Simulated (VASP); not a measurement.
Write the native input for VASP 6.6.1 that does the following.

- Task: single point
- Functional: r2SCAN
- Potentials or basis: VASP PAW PBE potentials, release 64 (Y_sv)
- Cutoff: 550 eV
- k mesh: 14 × 14 × 14
- Occupations: gaussian, width 0.05 eV
- Spin: no spin polarisation
- Dipole correction: no
- Further INCAR settings: ALGO = Normal; EDIFF = 1e-06; NBANDS = 12

The system is Y.

```
CELL_PARAMETERS angstrom
-2.01954 2.01954 2.01954
2.01954 -2.01954 2.01954
2.01954 2.01954 -2.01954
ATOMIC_POSITIONS crystal
Y 0.00000 0.00000 0.00000
```

This isn't the form of Y at room conditions, which is hcp.

One way to write it, as run:

POSCAR

```
Y
1.0
   -2.0195363156      2.0195363156      2.0195363156
    2.0195363156     -2.0195363156      2.0195363156
    2.0195363156      2.0195363156     -2.0195363156
Y
1
Direct
    0.0000000000      0.0000000000      0.0000000000
```

INCAR.step1

```
SYSTEM = Y
PREC = Accurate ; ENCUT = 550
ISMEAR = 0 ; SIGMA = 0.05
LREAL = .False. ; LASPH = .True.
NELM = 120 ; NBANDS = 12
GGA = PE ; ALGO = Normal
EDIFF = 1E-5 ; LWAVE = .True.
LCHARG = .False. ; GGA_COMPAT = .False.
```

INCAR.step2

```
SYSTEM = Y
PREC = Accurate ; ENCUT = 550
EDIFF = 1E-6 ; ISMEAR = 0
SIGMA = 0.05 ; LREAL = .False.
LASPH = .True. ; NELM = 120
ALGO = Normal ; ISIF = 2
LWAVE = .False. ; LCHARG = .False.
METAGGA = R2SCAN ; LMIXTAU = .True.
NBANDS = 12 ; ISTART = 1
GGA_COMPAT = .False.
```

KPOINTS

```
regular mesh
0
Gamma
  14 14 14
  0 0 0
```

Potentials or basis: VASP PAW PBE potentials, release 64 (Y_sv).

Launch:

```console
$ cat potpaw_PBE.64/Y_sv/POTCAR > POTCAR
$ cp INCAR.step1 INCAR
$ mpirun -np 1 vasp_std > vasp.out
$ cp INCAR.step2 INCAR
$ mpirun -np 1 vasp_std > vasp.out
```

It gave:

* Pressure: 0.9 GPa
* Band gap on the k mesh: zero (an odd number of electrons rules out a gap without spin polarisation)

Caveat: the PAW data sets were made with another functional, which shifts forces and pressure a little.

It took 2.9 min on 1 thread of Intel Xeon 8481C (shared host), peak memory 0.21 GiB.
